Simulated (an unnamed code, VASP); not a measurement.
# Cd in VASP and in the unnamed code

Contents of INCAR:

```
SYSTEM = Cd
ALGO = Fast ; EDIFF = 1E-6
ENCUT = 520 ; ISIF = 2
ISMEAR = 0 ; LASPH = .TRUE.
LCHARG = .FALSE. ; LREAL = .FALSE.
LWAVE = .FALSE. ; NBANDS = 12
NELM = 60 ; PREC = Accurate
SIGMA = 0.15
```

The input KPOINTS:

```
k-points
0
G
  20 20 20
  0 0 0
```

The input POSCAR:

```
Cd
1.0
   -0.4807044603      2.0056979206      2.0056979206
    2.0056979206     -0.4807044603      2.0056979206
    2.0056979206      2.0056979206     -0.4807044603
Cd
1
Direct
    0.0000000000      0.0000000000      0.0000000000
```

Input for the unnamed code:

```yaml
crystal:
  lattice:
    - [-0.4807044603, 2.0056979206, 2.0056979206]
    - [2.0056979206, -0.4807044603, 2.0056979206]
    - [2.0056979206, 2.0056979206, -0.4807044603]
  atoms:
    - { symbol: Cd, position: [0.0, 0.0, 0.0] }
basis:
  ecutwfc: 420
kpoints:
  mp_grid: { grid: [20, 20, 20] }
hamiltonian:
  xc: lda
scf:
  occupations: { method: gaussian, width: 0.15 }
output:
  forces: true
  stress: true
  eigenvalues: true
```

Alike in both runs: task single point; functional LDA; k mesh 20 × 20 × 20; occupations gaussian, width 0.15 eV; no spin polarisation.

```csv
,VASP,unnamed code
version,VASP 6.6.1,unnamed code
potentials or method,"VASP PAW LDA potentials, release 64 (Cd)","scalar-relativistic, plane waves, PAW"
plane-wave cutoff (eV),520,420
valence electrons in the cell,12,20
```

```tsv
	VASP	unnamed code	unnamed code less VASP
gap on the k mesh at the Fermi level (eV)	none	none	-
pressure (GPa)	0.4	-0.2	-0.61
traceless stress, the component that is largest in VASP (GPa)	1.81	1.68	-0.129
```

LDA's correlation is that of Perdew and Zunger in VASP and of Perdew and Wang (1992) in the unnamed code. A gap of «none» marks a metal or a gap that the smearing closes. VASP's potentials hold 12 valence electrons a cell and the unnamed code's 20, so a difference there can come from the potentials and not from the codes.
